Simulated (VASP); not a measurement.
# RbCdCO3F (P-6m2) in VASP: single point with PBE

Aim: the single point of RbCdCO3F with PBE.

Program: VASP 6.6.1. These are calculated values, not measurements. Logs are shortened: lines on timing, memory, paths and dates and some standing lists are left out, and cuts for length are marked.

### Step 1. The cell of the first run

Symmetry: P-6m2, No. 187, hexagonal system. Conventional cell: a = 5.196 Å, b = 5.196 Å, c = 4.617 Å, α = 90.00°, β = 90.00°, γ = 120.00°. Rb (site symmetry -6m2) has 6 O at 2.87 Å and 3 F at 3.00 Å and 6 C at 3.79 Å and 6 Cd at 3.79 Å within 3.8 Å. Cd (site symmetry -6m2) has 2 F at 2.31 Å and 6 O at 2.61 Å and 3 C at 3.00 Å within 3.1 Å. C (site symmetry -6m2) has 3 O at 1.29 Å within 1.7 Å. O (site symmetry mm2) has 1 C at 1.29 Å within 1.7 Å. Within 3.1 Å of F (site symmetry -6m2) lie 2 Cd at 2.31 Å and 3 Rb at 3.00 Å.

### Step 2. Single point, PBE

File INCAR:

```
SYSTEM = RbCdCO3F
PREC = Accurate
ENCUT = 600
EDIFF = 1E-6
ISMEAR = 0
SIGMA = 0.1
LREAL = .FALSE.
LASPH = .TRUE.
NELM = 120
ALGO = Normal
ISIF = 2
LWAVE = .FALSE.
LCHARG = .TRUE.
GGA = PE
LELF = .TRUE.
LVHAR = .TRUE.
NBANDS = 34
GGA_COMPAT = .FALSE.
```

File KPOINTS:

```
regular mesh
0
G
  6 6 4
  0 0 0
```

File POSCAR:

```
RbCdCO3F
1.0
    5.1958175382      0.0000000000      0.0000000000
   -2.5979087691      4.4997099815      0.0000000000
    0.0000000000      0.0000000000      4.6169554150
Rb Cd C O F
1 1 1 3 1
Direct
    0.0000000000      0.0000000000      0.0000000000
    0.6666666667      0.3333333333      0.5000000000
    0.3333333333      0.6666666667      0.5000000000
    0.1896792471      0.3793584941      0.5000000000
    0.1896792471      0.8103207529      0.5000000000
    0.6206415059      0.8103207529      0.5000000000
    0.6666666667      0.3333333333      0.0000000000
```

Potentials or basis: VASP PAW PBE potentials, release 64 (Rb_sv, Cd, C, O, F).

Command:

```sh
> cat potpaw_PBE.64/Rb_sv/POTCAR potpaw_PBE.64/Cd/POTCAR potpaw_PBE.64/C/POTCAR potpaw_PBE.64/O/POTCAR potpaw_PBE.64/F/POTCAR > POTCAR
> mpirun -np 1 vasp_std > vasp.out
```

OUTCAR:

```text
SYSTEM = RbCdCO3F
   PREC = Accurate
   ENCUT = 600
   EDIFF = 1E-6
   ISMEAR = 0
   LREAL = .FALSE.
   LASPH = .TRUE.
   NELM = 120
   ISIF = 2
   GGA = PE

 ion  position               nearest neighbor table
   1  0.000  0.000  0.000-   4 2.87   4 2.87   6 2.87   6 2.87   5 2.87   5 2.87   7 3.00   7 3.00
                             7 3.00   2 3.79   3 3.79   2 3.79   3 3.79   3 3.79   2 3.79   3 3.79
   2  0.667  0.333  0.500-   7 2.31   7 2.31   6 2.61   5 2.61   5 2.61   6 2.61   4 2.61   4 2.61
                             1 3.79   1 3.79   1 3.79   1 3.79   1 3.79   1 3.79
   3  0.333  0.667  0.500-   5 1.29   4 1.29   6 1.29   1 3.79   1 3.79   1 3.79   1 3.79   1 3.79
                             1 3.79
   4  0.190  0.379  0.500-   3 1.29   2 2.61   2 2.61   1 2.87   1 2.87
   5  0.190  0.810  0.500-   3 1.29   2 2.61   2 2.61   1 2.87   1 2.87
   6  0.621  0.810  0.500-   3 1.29   2 2.61   2 2.61   1 2.87   1 2.87
   7  0.667  0.333  0.000-   2 2.31   2 2.31   1 3.00   1 3.00   1 3.00

  LATTYP: Found a hexagonal cell.
 ALAT       =     5.1958175382
 C/A-ratio  =     0.8885907523

  Lattice vectors:

 A1 = (   5.1958175382,   0.0000000000,   0.0000000000)
 A2 = (  -2.5979087691,   4.4997099815,   0.0000000000)
 A3 = (   0.0000000000,   0.0000000000,   4.6169554150)

Analysis of symmetry for initial positions (statically):
=====================================================================
 Subroutine PRICEL returns:
 Original cell was already a primitive cell.

 Routine SETGRP: Setting up the symmetry group for a
 hexagonal supercell.

 Subroutine GETGRP returns: Found 12 space group operations
 (whereof 12 operations were pure point group operations)
 out of a pool of 24 trial point group operations.

The static configuration has the point symmetry D_3h.

Analysis of symmetry for dynamics (positions and initial velocities):
=====================================================================
 Subroutine PRICEL returns:
 Original cell was already a primitive cell.

 Routine SETGRP: Setting up the symmetry group for a
 hexagonal supercell.

 Subroutine GETGRP returns: Found 12 space group operations
 (whereof 12 operations were pure point group operations)
 out of a pool of 24 trial point group operations.

The dynamic configuration has the point symmetry D_3h.

 Subroutine INISYM returns: Found 12 space group operations
 (whereof 12 operations are pure point group operations),
 and found     1 'primitive' translations

----------------------------------------------------------------------------------------

                                     Primitive cell

  volume of cell :     107.9429

  direct lattice vectors                    reciprocal lattice vectors
     5.195817538  0.000000000  0.000000000     0.192462494  0.111118273  0.000000000
    -2.597908769  4.499709981  0.000000000     0.000000000  0.222236545  0.000000000
     0.000000000  0.000000000  4.616955415     0.000000000  0.000000000  0.216592951

  length of vectors
     5.195817538  5.195817538  4.616955415     0.222236545  0.222236545  0.216592951

  position of ions in fractional coordinates (direct lattice)
     0.000000000  0.000000000  0.000000000
     0.666666667  0.333333333  0.500000000
     0.333333333  0.666666667  0.500000000
     0.189679247  0.379358494  0.500000000
     0.189679247  0.810320753  0.500000000
     0.620641506  0.810320753  0.500000000
     0.666666667  0.333333333  0.000000000

  ion indices of the primitive-cell ions
   primitive index   ion index
                 1           1
                 2           2
                 3           3
                 4           4
                 5           5
                 6           6
                 7           7

----------------------------------------------------------------------------------------

 KPOINTS: regular mesh

Automatic generation of k-mesh.
 Grid dimensions read from file:
 generate k-points for:    6    6    4

 Generating k-lattice:

  Cartesian coordinates                     Fractional coordinates (reciprocal lattice)
     0.032077082  0.018519712  0.000000000     0.166666667 -0.000000000  0.000000000
     0.000000000  0.037039424  0.000000000     0.000000000  0.166666667  0.000000000
     0.000000000  0.000000000  0.054148238     0.000000000  0.000000000  0.250000000

  Length of vectors
     0.037039424  0.037039424  0.054148238

  Shift w.r.t. Gamma in fractional coordinates (k-lattice)
     0.000000000  0.000000000  0.000000000

 Subroutine IBZKPT returns following result:
 ===========================================

 Found     21 irreducible k-points:

 Following reciprocal coordinates:
            Coordinates               Weight
  0.000000  0.000000  0.000000      1.000000
  0.166667  0.000000  0.000000      6.000000
  0.333333  0.000000  0.000000      6.000000
  0.500000 -0.000000  0.000000      3.000000
  0.166667  0.166667  0.000000      6.000000
  0.333333  0.166667  0.000000     12.000000
[... 13 lines left out ...]
  0.333333  0.166667  0.500000     12.000000
  0.333333  0.333333  0.500000      2.000000
   k-points           NKPTS =     21   k-points in BZ     NKDIM =     21   number of bands    NBANDS=     34
   number of dos      NEDOS =    301   number of ions     NIONS =      7
   total plane-waves  NPLWV =  70560
   dimension x,y,z NGX =    42 NGY =   42 NGZ =   40
   dimension x,y,z NGXF=    84 NGYF=   84 NGZF=   80
   ions per type =               1   1   1   3   1
   NGX,Y,Z   is equivalent  to a cutoff of  13.44, 13.44, 14.40 a.u.
   NGXF,Y,Z  is equivalent  to a cutoff of  26.88, 26.88, 28.81 a.u.
 SYSTEM =  RbCdCO3F
   PREC   = accura    normal or accurate (medium, high low for compatibility)
   ISTART =      0    job   : 0-new  1-cont  2-samecut
   ICHARG =      2    charge: 1-file 2-atom 10-const
   ISPIN  =      1    spin polarized calculation?
   LNONCOLLINEAR =      F non collinear calculations
   LSORBIT =      F    spin-orbit coupling
   LASPH  =      T    aspherical Exc in radial PAW
   ENCUT  =  600.0 eV  44.10 Ry    6.64 a.u.  10.38 10.38  9.22*2*pi/ulx,y,z
   NELM   =    120;   NELMIN=  2; NELMDL= -5     # of ELM steps
   EDIFF  = 0.1E-05   stopping-criterion for ELM
   LREAL  =      F    real-space projection
   EDIFFG = 0.1E-04   stopping-criterion for IOM
   NSW    =      0    number of steps for IOM
   IBRION =     -1    ionic relax: 0-MD 1-quasi-New 2-CG
   NFREE  =      0    steps in history (QN), initial steepest desc. (CG)
   ISIF   =      2    stress and relaxation
   ISYM   =      2    0-nonsym 1-usesym 2-fastsym
   POTIM  = 0.5000    time-step for ionic-motion
   TEBEG  =    0.0;   TEEND  =   0.0 temperature during run
   PSTRESS=    0.0 pullay stress
   NELECT =      50.0000    total number of electrons
   NUPDOWN=      -1.0000    fix difference up-down
   EMIN   =  10.00;   EMAX   =-10.00  energy-range for DOS
   EFERMI =   0.00;   METHOD = LEGACY
   ISMEAR =     0;   SIGMA  =   0.10  broadening in eV -4-tet -1-fermi 0-gaus
   EFERMI_NEDOS =   21; number of points for ismear=-14 and -15
   IALGO  =     38    algorithm
   IMIX   =      4    mixing-type and parameters
     AMIX     =   0.40;   BMIX     =  1.00
     AMIX_MAG =   1.60;   BMIX_MAG =  1.00
  volume/ion in A,a.u.               =      15.42       104.06
  Fermi-wavevector in a.u.,A,eV,Ry     =   1.266680  2.393677 21.830240  1.604477
  Thomas-Fermi vector in A             =   2.399868
   LORBIT       =      0    0 simple, 1 ext, 2 COOP (PROOUT), +10 PAW based schemes
   GGA     = PE    functional components
   LHFCALC =     F    Hartree Fock is set to
   AEXX    =    0.0000 exact exchange contribution
   IVDW    =     0    specifies the selected vdW correction
   LEPSILON=     F    determine dielectric tensor
   LRPA    =     F    only Hartree local field effects (RPA)
 non-spin polarized calculation
 Gauss-broadening in eV      SIGMA  =   0.10
  energy-cutoff  :      600.00
  volume of cell :      107.94
 maximum number of plane-waves:      3630
 NGX is ok and might be reduce to    42
   NGX = 21   NGY = 21   NGZ = 19

 number of electron      50.0000016 magnetization

 Free energy of the ion-electron system (eV)
  ---------------------------------------------------
  ext. energy  EPLUGINS =         0.00000000
  ---------------------------------------------------
  free energy    TOTEN  =       -39.55603546 eV

  energy without entropy =      -39.55603546  energy(sigma->0) =      -39.55603546

 E-fermi :   0.4322     XC(G=0):  -9.1725

 val. band max:       -0.1076779760   @ k =   0.0000   0.0000   0.5000
 cond. band min:       1.3842074309   @ k =   0.0000   0.0000   0.0000
 fundamental gap:      1.4918854069
 Fermi energy:         0.4322257238

 k-point     1 :       0.0000    0.0000    0.0000
  band No.  band energies     occupation
      1     -24.2948      2.00000
      2     -21.8558      2.00000
      3     -21.5245      2.00000
      4     -18.6245      2.00000
      5     -18.6245      2.00000
      6      -8.5477      2.00000
[... 26 lines left out ...]
     33      10.2841      0.00000
     34      10.3481      0.00000

 k-point     2 :       0.1667    0.0000    0.0000
  band No.  band energies     occupation
      1     -24.2904      2.00000
      2     -21.8489      2.00000
      3     -21.5294      2.00000
      4     -18.6428      2.00000
      5     -18.6240      2.00000
      6      -8.5869      2.00000
[... 26 lines left out ...]
     33      10.1680      0.00000
     34      10.3078      0.00000

 k-point     3 :       0.3333    0.0000    0.0000
  band No.  band energies     occupation
      1     -24.2817      2.00000
      2     -21.8341      2.00000
      3     -21.5404      2.00000
      4     -18.6790      2.00000
      5     -18.6229      2.00000
      6      -8.6229      2.00000
[... 26 lines left out ...]
     33       9.9650      0.00000
     34      10.3572      0.00000

 k-point     4 :       0.5000   -0.0000    0.0000
  band No.  band energies     occupation
      1     -24.2773      2.00000
      2     -21.8260      2.00000
      3     -21.5466      2.00000
      4     -18.6970      2.00000
      5     -18.6223      2.00000
      6      -8.6310      2.00000
[... 26 lines left out ...]
     33      10.0928      0.00000
     34      10.3762      0.00000

 k-point     5 :       0.1667    0.1667    0.0000
  band No.  band energies     occupation
      1     -24.2839      2.00000
      2     -21.8378      2.00000
      3     -21.5377      2.00000
      4     -18.6676      2.00000
      5     -18.6255      2.00000
      6      -8.6308      2.00000
[... 510 lines left out ...]
 k-point    19 :       0.1667    0.1667    0.5000
  band No.  band energies     occupation
      1     -24.2659      2.00000
      2     -21.8413      2.00000
      3     -21.4922      2.00000
      4     -18.6840      2.00000
      5     -18.6201      2.00000
      6      -9.0191      2.00000
[... 26 lines left out ...]
     33      10.0815      0.00000
     34      10.9942      0.00000

 k-point    20 :       0.3333    0.1667    0.5000
  band No.  band energies     occupation
      1     -24.2622      2.00000
      2     -21.8217      2.00000
      3     -21.4981      2.00000
      4     -18.7204      2.00000
      5     -18.6233      2.00000
      6      -8.8417      2.00000
[... 26 lines left out ...]
     33      10.3792      0.00000
     34      10.4291      0.00000

 k-point    21 :       0.3333    0.3333    0.5000
  band No.  band energies     occupation
      1     -24.2610      2.00000
      2     -21.8151      2.00000
      3     -21.5000      2.00000
      4     -18.7262      2.00000
      5     -18.6308      2.00000
      6      -8.7868      2.00000
[... 26 lines left out ...]
     33      10.8690      0.00000
     34      11.0447      0.00000

------------------------ aborting loop because EDIFF is reached ----------------------------------------

  FORCE on cell =-STRESS in cart. coord.  units (eV):
  Direction    XX          YY          ZZ          XY          YZ          ZX
  --------------------------------------------------------------------------------------
  -------------------------------------------------------------------------------------
  Total        0.1941247      0.1941247     -0.0508994      0.0000000      0.0000000      0.0000000
  in kB        2.8813580      2.8813580     -0.7554907      0.0000000      0.0000000      0.0000000
  external PRESSURE =       1.6690751 kB  Pullay stress =       0.0000000 kB

 VOLUME and BASIS-vectors are now :
 -----------------------------------------------------------------------------
  energy-cutoff  :      600.00
  volume of cell :      107.94
      direct lattice vectors                 reciprocal lattice vectors
     5.195817538  0.000000000  0.000000000     0.192462494  0.111118273  0.000000000
    -2.597908769  4.499709981  0.000000000     0.000000000  0.222236545  0.000000000
     0.000000000  0.000000000  4.616955415     0.000000000  0.000000000  0.216592951

 POSITION                                       TOTAL-FORCE (eV/Angst)
 -----------------------------------------------------------------------------------
      0.00000      0.00000      0.00000        -0.000000     -0.000000     -0.000000
      2.59791      1.49990      2.30848        -0.000000     -0.000000     -0.000000
     -0.00000      2.99981      2.30848        -0.000000     -0.000000     -0.000000
      0.00000      1.70700      2.30848        -0.000000     -0.271861     -0.000000
     -1.11960      3.64621      2.30848        -0.235439      0.135931      0.000000
      1.11960      3.64621      2.30848         0.235439      0.135931      0.000000
      2.59791      1.49990      0.00000        -0.000000     -0.000000     -0.000000
 -----------------------------------------------------------------------------------
    total drift:                                0.000001     -0.000001      0.000000

  FREE ENERGIE OF THE ION-ELECTRON SYSTEM (eV)
  ---------------------------------------------------
  free  energy   TOTEN  =       -39.5560354582 eV

  energy  without entropy=      -39.5560354582  energy(sigma->0) =      -39.55603546
```

Run time: 2.5 min. Hardware: 1 thread of Intel Xeon 8481C, shared host; peak memory 0.31 GiB.

Results:

* Free energy: -39.5560 eV
* Pressure: 0.2 GPa
* Largest force: 0.272 eV/Å
* Band gap on the k mesh: 1.49 eV

Forces in eV/Å, atoms in the order of the input:
```
Rb   0.000  0.000  0.000
Cd   0.000  0.000  0.000
C    0.000  0.000  0.000
O    0.000 -0.272  0.000
O   -0.235  0.136  0.000
O    0.235  0.136  0.000
F    0.000  0.000  0.000
```

A k mesh can miss the band edges.
